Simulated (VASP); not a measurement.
Hf3WSe2 (an interface model), 6 atoms in the cell. The cell holds layers of an interface, 6 atoms: a = 3.250 Å, b = 3.250 Å, c = 25.235 Å, α = 90.00°, β = 90.00°, γ = 120.00°. 

* Program: VASP 6.6.1
* Task: relaxation of the atoms
* Functional: PBEsol
* Dispersion: D4
* Potentials or basis: VASP PAW PBE potentials, release 64 (Hf_pv, Se, W_sv)
* Cutoff: 450 eV
* k mesh: 12 × 12 × 1
* Occupations: methfessel-paxton, width 0.1 eV
* Spin: no spin polarisation
* Dipole correction: yes
* Atoms held fixed (from 0): [0]
* Further INCAR settings: ALGO = Normal; EDIFF = 1e-07; NELMDL = -8; IBRION = 2; EDIFFG = -0.02; NSW = 80

Potentials or basis: VASP PAW PBE potentials, release 64 (Hf_pv, Se, W_sv).

The run is started by

```sh
$ cat potpaw_PBE.64/Hf_pv/POTCAR potpaw_PBE.64/Se/POTCAR potpaw_PBE.64/W_sv/POTCAR > POTCAR
$ mpirun -np 1 vasp_std > vasp.out
```

Hardware: 1 thread of Intel(R) Xeon(R) Platinum 8488C (Sapphire Rapids), on a shared host.

Task: How long does it take, and how much memory?

Result: Wall time 22 min on 1 thread of Intel(R) Xeon(R) Platinum 8488C (Sapphire Rapids), on a shared host, peak memory 0.39 GiB. Counts: scf iterations 140, k points 19, ion steps 6.
